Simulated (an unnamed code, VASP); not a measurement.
# Two plane-wave programs on RbY2S2

Contents of INCAR:

```
PREC = Accurate ; ENCUT = 520
EDIFF = 1E-6 ; ISMEAR = 0
SIGMA = 0.1 ; LREAL = F
LASPH = T ; NELM = 60
ALGO = Normal ; ISIF = 2
LWAVE = F ; LCHARG = F
GGA = PE ; NBANDS = 30
```

The input KPOINTS:

```
Automatic mesh
0
Gamma
  4 4 4
```

File POSCAR:

```
RbY2S2
1.0
    4.7915301500      0.0000000000      0.0000000000
    0.0000000000      4.7915301500      0.0000000000
    0.0000000000      0.0000000000      6.7836979600
Rb Y S
1 2 2
Direct
    0.5000000000      0.5000000000      0.3693469400
    0.5000000000      0.0000000000      0.8883449300
    0.0000000000      0.5000000000      0.8883449300
    0.5000000000      0.0000000000      0.2092444100
    0.0000000000      0.5000000000      0.2092444100
```

Input for the unnamed code:

```yaml
crystal:
  lattice:
    - [4.79153015, 0.0, 0.0]
    - [0.0, 4.79153015, 0.0]
    - [0.0, 0.0, 6.78369796]
  atoms:
    - { symbol: Rb, position: [0.5, 0.5, 0.36934694] }
    - { symbol: "Y", position: [0.5, 0.0, 0.88834493] }
    - { symbol: "Y", position: [0.0, 0.5, 0.88834493] }
    - { symbol: S, position: [0.5, 0.0, 0.20924441] }
    - { symbol: S, position: [0.0, 0.5, 0.20924441] }
basis:
  ecutwfc: 420
kpoints:
  mp_grid: { grid: [4, 4, 4] }
hamiltonian:
  xc: pbe
scf:
  occupations: { method: gaussian, width: 0.1 }
  lower_state_search: "off"
output:
  forces: true
  stress: true
  eigenvalues: true
```

Alike in both runs: task single point; functional PBE; k mesh 4 × 4 × 4; occupations gaussian, width 0.1 eV; no spin polarisation.

|  | VASP | unnamed code |
| --- | --- | --- |
| version | VASP 6.6.1 | unnamed code |
| potentials or method | VASP PAW PBE potentials, release 64 (Rb_sv, Y_sv, S) | scalar-relativistic, plane waves, PAW |
| plane-wave cutoff (eV) | 520 | 420 |
| valence electrons in the cell | 43 | 43 |

The unnamed code gave:

| Item | Value |
| --- | --- |
| gap on the k mesh at the Fermi level (eV) | none |
| pressure (GPa) | 17.2 |
| traceless stress, the component that is largest in VASP (GPa) | 4.13 |
| rms of the force components (eV/Å) | 1.795 |

Task: Which values does VASP return?

Result: gap on the k mesh at the Fermi level (eV): none; pressure (GPa): 17.2; traceless stress, the component that is largest in VASP (GPa): 4.07; rms of the force components (eV/Å): 1.794.

Atom by atom the forces differ by 0.019 eV/Å (rms over components). A gap of «none» marks a metal or a gap that the smearing closes.

Cost of the runs:

|  | unnamed code | VASP |
| --- | --- | --- |
| wall time | 7.7 s | not given |
| run on | 1 thread | 1 core |
| processor | Arm Neoverse V1 | Intel Xeon 6975P-C (Granite Rapids) |
| launch command | `dft run input.yaml --threads 1 --pin off --max-ram 2560MiB --backend cpu --events-out ev --progress --plain --runs-dir out` | `mpirun -np 1 vasp_std > vasp.out` |

Each run was timed once on a host shared with other jobs, which can slow it. A time includes anything else that the run computed. The unnamed code was a development build.
